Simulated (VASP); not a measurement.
# Pb (P6/mmm) in VASP: further runs, part 2 of 2

VASP 6.6.1.

## (3) Single point, r2SCAN

This run uses another cell than the first one, of 31.18 Å³/atom.

The input, POSCAR:

```
Pb
1.0
    5.6415558294      0.0000000000      0.0000000000
   -2.8207779147      4.8857306651      0.0000000000
    0.0000000000      0.0000000000      3.3932466458
Pb
3
Direct
    0.0000000000      0.0000000000      0.0000000000
    0.3333333333      0.6666666667      0.5000000000
    0.6666666667      0.3333333333      0.5000000000
```

The input, INCAR.step1:

```
SYSTEM = Pb
  PREC = Accurate
  ENCUT = 520
  ISMEAR = 0
  SIGMA = 0.1
  LREAL = .False.
  LASPH = .True.
  NELM = 100
  NBANDS = 28
  GGA = PE
  ALGO = Normal
  EDIFF = 1E-4
  LWAVE = .True.
  LCHARG = .False.
```

The input, INCAR.step2:

```
SYSTEM = Pb
  PREC = Accurate
  ENCUT = 520
  EDIFF = 1E-6
  ISMEAR = 0
  SIGMA = 0.1
  LREAL = .False.
  LASPH = .True.
  NELM = 100
  ALGO = Normal
  ISIF = 2
  LWAVE = .False.
  LCHARG = .True.
  METAGGA = R2SCAN
  LMIXTAU = .True.
  LELF = .True.
  LVHAR = .True.
  NBANDS = 28
  ISTART = 1
```

The input, KPOINTS:

```
regular mesh
0
Gamma
  9 9 14
  0 0 0
```

Potentials or basis: VASP PAW PBE potentials, release 64 (Pb_d).

Command:

```sh
> cat potpaw_PBE.64/Pb_d/POTCAR > POTCAR
> cp INCAR.step1 INCAR
> mpirun -np 1 vasp_std > vasp.out
> cp INCAR.step2 INCAR
> mpirun -np 1 vasp_std > vasp.out
```

OUTCAR:

```text
SYSTEM = Pb
   PREC = Accurate
   ENCUT = 520
   EDIFF = 1E-6
   ISMEAR = 0
   LREAL = .False.
   LASPH = .True.
   NELM = 100
   ISIF = 2
   METAGGA = R2SCAN
   ISTART = 1

 ion  position               nearest neighbor table
   1  0.000  0.000  0.000-   2 3.67   3 3.67   2 3.67   3 3.67   2 3.67   2 3.67   3 3.67   3 3.67
                             3 3.67   3 3.67   2 3.67   2 3.67
   2  0.333  0.667  0.500-   3 3.26   3 3.26   3 3.26   1 3.67   1 3.67   1 3.67   1 3.67   1 3.67
                             1 3.67
   3  0.667  0.333  0.500-   2 3.26   2 3.26   2 3.26   1 3.67   1 3.67   1 3.67   1 3.67   1 3.67
                             1 3.67

  LATTYP: Found a hexagonal cell.
 ALAT       =     5.6415558294
 C/A-ratio  =     0.6014735560

  Lattice vectors:

 A1 = (   5.6415558294,   0.0000000000,   0.0000000000)
 A2 = (  -2.8207779147,   4.8857306651,   0.0000000000)
 A3 = (   0.0000000000,   0.0000000000,   3.3932466458)

Analysis of symmetry for initial positions (statically):
=====================================================================
 Subroutine PRICEL returns:
 Original cell was already a primitive cell.

 Routine SETGRP: Setting up the symmetry group for a
 hexagonal supercell.

 Subroutine GETGRP returns: Found 24 space group operations
 (whereof 24 operations were pure point group operations)
 out of a pool of 24 trial point group operations.

The static configuration has the point symmetry D_6h.

Analysis of symmetry for dynamics (positions and initial velocities):
=====================================================================
 Subroutine PRICEL returns:
 Original cell was already a primitive cell.

 Routine SETGRP: Setting up the symmetry group for a
 hexagonal supercell.

 Subroutine GETGRP returns: Found 24 space group operations
 (whereof 24 operations were pure point group operations)
[... 120 lines left out ...]
   EFERMI_NEDOS =   21; number of points for ismear=-14 and -15
   IALGO  =     38    algorithm
   IMIX   =      4    mixing-type and parameters
     AMIX     =   0.40;   BMIX     =  1.00
     AMIX_MAG =   1.60;   BMIX_MAG =  1.00
  volume/ion in A,a.u.               =      31.18       210.39
  Fermi-wavevector in a.u.,A,eV,Ry     =   1.253651  2.369057 21.383471  1.571641
  Thomas-Fermi vector in A             =   2.387494
   LORBIT       =      0    0 simple, 1 ext, 2 COOP (PROOUT), +10 PAW based schemes
   METAGGA = R2SCAN    functional components
   LHFCALC =     F    Hartree Fock is set to
   AEXX    =    0.0000 exact exchange contribution
   IVDW    =     0    specifies the selected vdW correction
   LEPSILON=     F    determine dielectric tensor
   LRPA    =     F    only Hartree local field effects (RPA)
 non-spin polarized calculation
 Gauss-broadening in eV      SIGMA  =   0.10
  energy-cutoff  :      520.00
  volume of cell :       93.53
 maximum number of plane-waves:      2545
 NGX is ok and might be reduce to    42

 number of electron      41.9999992 magnetization

 Free energy of the ion-electron system (eV)
  ---------------------------------------------------
  ext. energy  EPLUGINS =         0.00000000
  ---------------------------------------------------
  free energy    TOTEN  =      -168.70288503 eV

  energy without entropy =     -168.69465629  energy(sigma->0) =     -168.69877066

 E-fermi :   6.9098     XC(G=0): -10.7600

 val. band max:        6.9089412542   @ k =   0.1111   0.1111   0.1429
 cond. band min:       6.9141856598   @ k =   0.3333  -0.0000   0.3571
 fundamental gap:      0.0052444056
 Fermi energy:         6.9097919418

 k-point     1 :       0.0000    0.0000    0.0000
  band No.  band energies     occupation
      1     -11.0674      2.00000
      2     -10.8913      2.00000
      3     -10.8913      2.00000
      4     -10.8871      2.00000
      5     -10.8126      2.00000
      6     -10.8126      2.00000
[... 733 lines left out ...]
     27      12.1343      0.00000
     28      15.4927      0.00000

 [... further k-points ...]

------------------------ aborting loop because EDIFF is reached ----------------------------------------

  FORCE on cell =-STRESS in cart. coord.  units (eV):
  Direction    XX          YY          ZZ          XY          YZ          ZX
  --------------------------------------------------------------------------------------
  -------------------------------------------------------------------------------------
  Total        0.0016333      0.0016333      0.0045054      0.0000000      0.0000000      0.0000000
  in kB        0.0279792      0.0279792      0.0771796      0.0000000      0.0000000      0.0000000
  external PRESSURE =       0.0443793 kB  Pullay stress =       0.0000000 kB

 VOLUME and BASIS-vectors are now :
 -----------------------------------------------------------------------------
  energy-cutoff  :      520.00
  volume of cell :       93.53
      direct lattice vectors                 reciprocal lattice vectors
     5.641555829  0.000000000  0.000000000     0.177256067  0.102338838  0.000000000
    -2.820777915  4.885730665  0.000000000     0.000000000  0.204677676  0.000000000
     0.000000000  0.000000000  3.393246646     0.000000000  0.000000000  0.294703010

 POSITION                                       TOTAL-FORCE (eV/Angst)
 -----------------------------------------------------------------------------------
      0.00000      0.00000      0.00000         0.000000      0.000000      0.000000
     -0.00000      3.25715      1.69662         0.000000     -0.000000     -0.000000
      2.82078      1.62858      1.69662        -0.000000      0.000000      0.000000
 -----------------------------------------------------------------------------------
    total drift:                                0.000000      0.000000     -0.000000

  FREE ENERGIE OF THE ION-ELECTRON SYSTEM (eV)
  ---------------------------------------------------
  free  energy   TOTEN  =      -168.7028850293 eV

  energy  without entropy=     -168.6946562856  energy(sigma->0) =     -168.69877066
```

Run time: 16 min. Hardware: 1 thread of Intel Xeon Platinum 8259CL at 2.50GHz (Skylake/Cascade Lake), shared host; peak memory 0.35 GiB.

Results:

```
Free energy            : -168.7029 eV
Pressure               : 0.0 GPa
Band gap on the k mesh : zero (bands 21 and 22 overlap by 3.90 eV)
```

Caveat: the PAW data sets were made with another functional, which shifts forces and pressure a little; spin-orbit coupling is left out, which moves the levels of the heavy elements.

The gap in the log of VASP goes by the Fermi energy; the results here count the filled bands.